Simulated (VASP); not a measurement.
# Sc4Br (P6/mmm) in VASP: further runs

The runs below take Sc4Br through single point, relaxation of cell and atoms, with PBE.

Program: VASP 6.6.1. These are calculated values, not measurements. Logs are shortened: lines on timing, memory, paths and dates and some standing lists are left out, and cuts for length are marked.

### 1 The cell of the first run

It takes space group P6/mmm (No. 191, hexagonal). Conventional cell: a = 6.313 Å, b = 6.313 Å, c = 5.052 Å, α = 90.00°, β = 90.00°, γ = 120.00°. Sc (site symmetry mmm) has 6 Sc at 3.16 Å and 4 Br at 4.04 Å within 4.2 Å. Within 3.3 Å of Sc (site symmetry 6/mmm) lie 2 Br at 2.53 Å and 6 Sc at 3.16 Å. Within 3.3 Å of Br (site symmetry 6/mmm) lie 2 Sc at 2.53 Å.

The cell was generated, and may not be a known phase.

### 2 Single point, PBE

INCAR reads:

```
SYSTEM = Sc4Br
ALGO     = Normal         ! electronic algorithm
EDIFF    = 1E-7           ! SCF threshold, eV
ENCUT    = 520            ! plane-wave cutoff, eV
GGA      = PE             ! functional
ISIF     = 2              ! what is computed and relaxed
ISMEAR   = 0              ! smearing method
LASPH    = .TRUE.         ! aspherical terms in the spheres
LCHARG   = .FALSE.        ! write CHGCAR
LREAL    = .FALSE.        ! projectors in reciprocal space
LWAVE    = .FALSE.        ! write WAVECAR
NBANDS   = 34             ! bands
NELM     = 80             ! most SCF steps
PREC     = Accurate       ! precision mode
SIGMA    = 0.1            ! smearing width, eV
```

KPOINTS reads:

```
k-points
0
G
  3 3 4
  0 0 0
```

POSCAR reads:

```
Sc4Br
1.0
    6.3129585981      0.0000000000      0.0000000000
   -3.1564792990      5.4671825190      0.0000000000
    0.0000000000      0.0000000000      5.0524356896
Sc Br
4 1
Direct
    0.5000000000      0.0000000000      0.5000000000
    0.0000000000      0.5000000000      0.5000000000
    0.5000000000      0.5000000000      0.5000000000
    0.0000000000      0.0000000000      0.5000000000
    0.0000000000      0.0000000000      0.0000000000
```

Potentials or basis: VASP PAW PBE potentials, release 64 (Sc_sv, Br).

Started as:

```console
> cat potpaw_PBE.64/Sc_sv/POTCAR potpaw_PBE.64/Br/POTCAR > POTCAR
> mpirun -np 1 vasp_std > vasp.out
```

OUTCAR:

```text
SYSTEM = Sc4Br
   EDIFF = 1E-7
   ENCUT = 520
   GGA = PE
   ISIF = 2
   ISMEAR = 0
   LASPH = .TRUE.
   LREAL = .FALSE.
   NELM = 80
   PREC = Accurate

 ion  position               nearest neighbor table
   1  0.500  0.000  0.500-   3 3.16   3 3.16   4 3.16   4 3.16   2 3.16   2 3.16
   2  0.000  0.500  0.500-   4 3.16   4 3.16   3 3.16   3 3.16   1 3.16   1 3.16
   3  0.500  0.500  0.500-   1 3.16   1 3.16   2 3.16   2 3.16   4 3.16   4 3.16
   4  0.000  0.000  0.500-   5 2.53   5 2.53   2 3.16   2 3.16   1 3.16   1 3.16   3 3.16   3 3.16

   5  0.000  0.000  0.000-   4 2.53   4 2.53

  LATTYP: Found a hexagonal cell.
 ALAT       =     6.3129585981
 C/A-ratio  =     0.8003277086

  Lattice vectors:

 A1 = (   6.3129585981,   0.0000000000,   0.0000000000)
 A2 = (  -3.1564792990,   5.4671825190,   0.0000000000)
 A3 = (   0.0000000000,   0.0000000000,   5.0524356896)

Analysis of symmetry for initial positions (statically):
=====================================================================
 Subroutine PRICEL returns:
 Original cell was already a primitive cell.

 Routine SETGRP: Setting up the symmetry group for a
 hexagonal supercell.

 Subroutine GETGRP returns: Found 24 space group operations
 (whereof 24 operations were pure point group operations)
 out of a pool of 24 trial point group operations.

The static configuration has the point symmetry D_6h.

Analysis of symmetry for dynamics (positions and initial velocities):
=====================================================================
 Subroutine PRICEL returns:
 Original cell was already a primitive cell.

 Routine SETGRP: Setting up the symmetry group for a
 hexagonal supercell.

 Subroutine GETGRP returns: Found 24 space group operations
 (whereof 24 operations were pure point group operations)
 out of a pool of 24 trial point group operations.

The dynamic configuration has the point symmetry D_6h.

 Subroutine INISYM returns: Found 24 space group operations
 (whereof 24 operations are pure point group operations),
 and found     1 'primitive' translations

----------------------------------------------------------------------------------------

                                     Primitive cell

  volume of cell :     174.3803

  direct lattice vectors                    reciprocal lattice vectors
     6.312958598  0.000000000  0.000000000     0.158404334  0.091454785  0.000000000
    -3.156479299  5.467182519  0.000000000     0.000000000  0.182909569  0.000000000
     0.000000000  0.000000000  5.052435690     0.000000000  0.000000000  0.197924340

  length of vectors
     6.312958598  6.312958598  5.052435690     0.182909569  0.182909569  0.197924340

  position of ions in fractional coordinates (direct lattice)
     0.500000000  0.000000000  0.500000000
     1.000000000  0.500000000  0.500000000
     0.500000000  0.500000000  0.500000000
     0.000000000  0.000000000  0.500000000
     0.000000000  0.000000000  0.000000000

  ion indices of the primitive-cell ions
   primitive index   ion index
                 1           1
                 2           2
                 3           3
                 4           4
                 5           5

----------------------------------------------------------------------------------------

 KPOINTS: k-points

Automatic generation of k-mesh.
 Grid dimensions read from file:
 generate k-points for:    3    3    4

 Generating k-lattice:

  Cartesian coordinates                     Fractional coordinates (reciprocal lattice)
     0.052801445  0.030484928  0.000000000     0.333333333 -0.000000000  0.000000000
     0.000000000  0.060969856  0.000000000     0.000000000  0.333333333  0.000000000
     0.000000000  0.000000000  0.049481085     0.000000000  0.000000000  0.250000000

  Length of vectors
     0.060969856  0.060969856  0.049481085

  Shift w.r.t. Gamma in fractional coordinates (k-lattice)
     0.000000000  0.000000000  0.000000000

 Subroutine IBZKPT returns following result:
 ===========================================

 Found      9 irreducible k-points:

 Following reciprocal coordinates:
            Coordinates               Weight
  0.000000  0.000000  0.000000      1.000000
  0.333333  0.000000  0.000000      6.000000
  0.333333  0.333333  0.000000      2.000000
  0.000000  0.000000  0.250000      2.000000
  0.333333  0.000000  0.250000     12.000000
  0.333333  0.333333  0.250000      4.000000
  0.000000  0.000000  0.500000      1.000000
  0.333333  0.000000  0.500000      6.000000
  0.333333  0.333333  0.500000      2.000000
   k-points           NKPTS =      9   k-points in BZ     NKDIM =      9   number of bands    NBANDS=     34
   number of dos      NEDOS =    301   number of ions     NIONS =      5
   total plane-waves  NPLWV =  92160
   dimension x,y,z NGX =    48 NGY =   48 NGZ =   40
   dimension x,y,z NGXF=    96 NGYF=   96 NGZF=   80
   ions per type =               4   1
   NGX,Y,Z   is equivalent  to a cutoff of  12.64, 12.64, 13.16 a.u.
   NGXF,Y,Z  is equivalent  to a cutoff of  25.28, 25.28, 26.32 a.u.
 SYSTEM =  Sc4Br
   PREC   = accura    normal or accurate (medium, high low for compatibility)
   ISTART =      0    job   : 0-new  1-cont  2-samecut
   ICHARG =      2    charge: 1-file 2-atom 10-const
   ISPIN  =      1    spin polarized calculation?
   LNONCOLLINEAR =      F non collinear calculations
   LSORBIT =      F    spin-orbit coupling
   LASPH  =      T    aspherical Exc in radial PAW
   ENCUT  =  520.0 eV  38.22 Ry    6.18 a.u.  11.74 11.74  9.39*2*pi/ulx,y,z
   NELM   =     80;   NELMIN=  2; NELMDL= -5     # of ELM steps
   EDIFF  = 0.1E-06   stopping-criterion for ELM
   LREAL  =      F    real-space projection
   EDIFFG = 0.1E-05   stopping-criterion for IOM
   NSW    =      0    number of steps for IOM
   IBRION =     -1    ionic relax: 0-MD 1-quasi-New 2-CG
   NFREE  =      0    steps in history (QN), initial steepest desc. (CG)
   ISIF   =      2    stress and relaxation
   ISYM   =      2    0-nonsym 1-usesym 2-fastsym
   POTIM  = 0.5000    time-step for ionic-motion
   TEBEG  =    0.0;   TEEND  =   0.0 temperature during run
   PSTRESS=    0.0 pullay stress
   NELECT =      51.0000    total number of electrons
   NUPDOWN=      -1.0000    fix difference up-down
   EMIN   =  10.00;   EMAX   =-10.00  energy-range for DOS
   EFERMI =   0.00;   METHOD = LEGACY
   ISMEAR =     0;   SIGMA  =   0.10  broadening in eV -4-tet -1-fermi 0-gaus
   EFERMI_NEDOS =   21; number of points for ismear=-14 and -15
   IALGO  =     38    algorithm
   IMIX   =      4    mixing-type and parameters
     AMIX     =   0.40;   BMIX     =  1.00
     AMIX_MAG =   1.60;   BMIX_MAG =  1.00
  volume/ion in A,a.u.               =      34.88       235.36
  Fermi-wavevector in a.u.,A,eV,Ry     =   1.086674  2.053515 16.066569  1.180860
  Thomas-Fermi vector in A             =   2.222816
   LORBIT       =      0    0 simple, 1 ext, 2 COOP (PROOUT), +10 PAW based schemes
   GGA     = PE    functional components
   LHFCALC =     F    Hartree Fock is set to
   AEXX    =    0.0000 exact exchange contribution
   IVDW    =     0    specifies the selected vdW correction
   LEPSILON=     F    determine dielectric tensor
   LRPA    =     F    only Hartree local field effects (RPA)
 non-spin polarized calculation
 Gauss-broadening in eV      SIGMA  =   0.10
  energy-cutoff  :      520.00
  volume of cell :      174.38
 maximum number of plane-waves:      4717
 NGX is ok and might be reduce to    48

 number of electron      51.0000009 magnetization

 Free energy of the ion-electron system (eV)
  ---------------------------------------------------
  ext. energy  EPLUGINS =         0.00000000
  ---------------------------------------------------
  free energy    TOTEN  =       -23.93230917 eV

  energy without entropy =      -23.87949130  energy(sigma->0) =      -23.90590024

 E-fermi :   2.2491     XC(G=0):  -8.1284

 val. band max:        2.2324983535   @ k =   0.3333   0.0000   0.0000
 cond. band min:       2.2564680132   @ k =   0.0000   0.0000   0.2500
 fundamental gap:      0.0239696597
 Fermi energy:         2.2490873617

 k-point     1 :       0.0000    0.0000    0.0000
  band No.  band energies     occupation
      1     -47.9208      2.00000
      2     -47.8758      2.00000
      3     -47.8758      2.00000
      4     -47.3999      2.00000
      5     -26.7126      2.00000
      6     -26.6676      2.00000
[... 26 lines left out ...]
     33       3.5154      0.00000
     34       4.3025      0.00000

 k-point     2 :       0.3333    0.0000    0.0000
  band No.  band energies     occupation
      1     -47.9108      2.00000
      2     -47.8852      2.00000
      3     -47.8758      2.00000
      4     -47.4006      2.00000
      5     -26.7026      2.00000
      6     -26.6770      2.00000
[... 26 lines left out ...]
     33       3.3325      0.00000
     34       3.4882      0.00000

 k-point     3 :       0.3333    0.3333    0.0000
  band No.  band energies     occupation
      1     -47.8977      2.00000
      2     -47.8977      2.00000
      3     -47.8761      2.00000
      4     -47.4009      2.00000
      5     -26.6895      2.00000
      6     -26.6895      2.00000
[... 26 lines left out ...]
     33       3.0109      0.00000
     34       3.0285      0.00000
[... 149 lines left out ...]
 k-point     8 :       0.3333    0.0000    0.5000
  band No.  band energies     occupation
      1     -47.9108      2.00000
      2     -47.8852      2.00000
      3     -47.8758      2.00000
      4     -47.4005      2.00000
      5     -26.7038      2.00000
      6     -26.6779      2.00000
[... 26 lines left out ...]
     33       3.5282      0.00000
     34       3.7589      0.00000

 k-point     9 :       0.3333    0.3333    0.5000
  band No.  band energies     occupation
      1     -47.8977      2.00000
      2     -47.8977      2.00000
      3     -47.8761      2.00000
      4     -47.4008      2.00000
      5     -26.6905      2.00000
      6     -26.6905      2.00000
[... 26 lines left out ...]
     33       3.4139      0.00000
     34       3.6820      0.00000

------------------------ aborting loop because EDIFF is reached ----------------------------------------

  FORCE on cell =-STRESS in cart. coord.  units (eV):
  Direction    XX          YY          ZZ          XY          YZ          ZX
  --------------------------------------------------------------------------------------
  -------------------------------------------------------------------------------------
  Total        0.1688941      0.1688941      0.0203856      0.0000000      0.0000000      0.0000000
  in kB        1.5517717      1.5517717      0.1872993      0.0000000      0.0000000      0.0000000
  external PRESSURE =       1.0969476 kB  Pullay stress =       0.0000000 kB

 VOLUME and BASIS-vectors are now :
 -----------------------------------------------------------------------------
  energy-cutoff  :      520.00
  volume of cell :      174.38
      direct lattice vectors                 reciprocal lattice vectors
     6.312958598  0.000000000  0.000000000     0.158404334  0.091454785  0.000000000
    -3.156479299  5.467182519  0.000000000     0.000000000  0.182909569  0.000000000
     0.000000000  0.000000000  5.052435690     0.000000000  0.000000000  0.197924340

 POSITION                                       TOTAL-FORCE (eV/Angst)
 -----------------------------------------------------------------------------------
      3.15648      0.00000      2.52622         0.000000      0.000000      0.000000
     -1.57824      2.73359      2.52622        -0.000000      0.000000      0.000000
      1.57824      2.73359      2.52622         0.000000      0.000000      0.000000
      0.00000      0.00000      2.52622         0.000000      0.000000      0.000000
      0.00000      0.00000      0.00000         0.000000      0.000000      0.000000
 -----------------------------------------------------------------------------------
    total drift:                                0.000000     -0.000000     -0.000000

  FREE ENERGIE OF THE ION-ELECTRON SYSTEM (eV)
  ---------------------------------------------------
  free  energy   TOTEN  =       -23.9323091705 eV

  energy  without entropy=      -23.8794913023  energy(sigma->0) =      -23.90590024
```

Wall time 89 s (1 thread of Oxide Virtual Turin-like, shared host); peak memory 0.26 GiB.

Results:

| Item | Value |
| --- | --- |
| Free energy | -23.9323 eV |
| Pressure | 0.1 GPa |
| Band gap on the k mesh | zero (an odd number of electrons rules out a gap without spin polarisation) |

Levels at points of the mesh, in eV from the Fermi level:
```csv
k point,band 22,band 23,band 24,band 25,band 26,band 27,band 28,band 29,band 30,band 31
"(0.00, 0.00, 0.00)",-1.42,-1.42,-1.28,-0.39,-0.39,-0.18,-0.10,0.88,1.11,1.11
"(0.00, 0.00, 0.50)",-1.29,-1.29,-1.17,-0.50,-0.50,0.58,0.58,1.10,1.10,1.15
```

Caveat: the k points lie up to 0.38 Å⁻¹ apart, too coarse for converged energies and pressures of a metal.

(Part 1 of 2 ends here.)

The gap in the log of VASP goes by the Fermi energy; the results here count the filled bands.